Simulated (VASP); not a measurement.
Set up this calculation in VASP 6.6.1, as the native input.

* Task: single point
* Functional: PBE
* Dispersion: D3(BJ)
* Potentials or basis: VASP PAW PBE potentials, release 64 (Mg, O)
* Cutoff: 520 eV
* k mesh: 9 × 9 × 1
* Occupations: gaussian, width 0.05 eV
* Spin: no spin polarisation
* Dipole correction: yes
* Further INCAR settings: ALGO = Normal; EDIFF = 1e-06; NBANDS = 16; NELMDL = -8

The structure of MgO lies in POSCAR:

```
MgO
1.0
    3.2945171183      0.0000000000      0.0000000000
   -1.6472585592      2.8531355176      0.0000000000
    0.0000000000      0.0000000000     17.5000000000
Mg O
2 2
Direct
    0.3333333333      0.6666666667      0.2571428571
    0.8333333333      1.0000000000      0.4857142857
    0.6666666667      0.3333333333      0.2571428571
    0.5000000000      1.3333333333      0.4857142857
```

This cell differs from its parent crystal: layers slid over each other.

The input as run:

INCAR

```
ALGO = Normal ; DIPOL = 0.5 0.5 0.371
EDIFF = 1E-6 ; ENCUT = 520
GGA = PE ; GGA_COMPAT = False
IDIPOL = 3 ; ISIF = 2
ISMEAR = 0 ; IVDW = 12
LASPH = True ; LCHARG = True
LDIPOL = True ; LELF = True
LREAL = False ; LVACPOTAV = True
LVHAR = True ; LWAVE = False
NBANDS = 16 ; NELM = 120
NELMDL = -8 ; PREC = Accurate
SIGMA = 0.05
```

KPOINTS

```
k-points
0
Gamma
  9 9 1
```

Potentials or basis: VASP PAW PBE potentials, release 64 (Mg, O).

Launch:

```console
$ cat potpaw_PBE.64/Mg/POTCAR potpaw_PBE.64/O/POTCAR > POTCAR
$ mpirun -np 1 vasp_std > vasp.out
```

It gave:

| Property | Result |
| --- | --- |
| Largest force | 0.083 eV/Å |
| Band gap on the k mesh | 2.90 eV (least direct gap 3.32 eV) |
| Dispersion energy per atom | -0.108 eV |

Caveat: the cell differs from its parent crystal (layers slid over each other).

It took 2.3 min on 1 thread of Intel Xeon 8481C (shared host), peak memory 0.38 GiB.
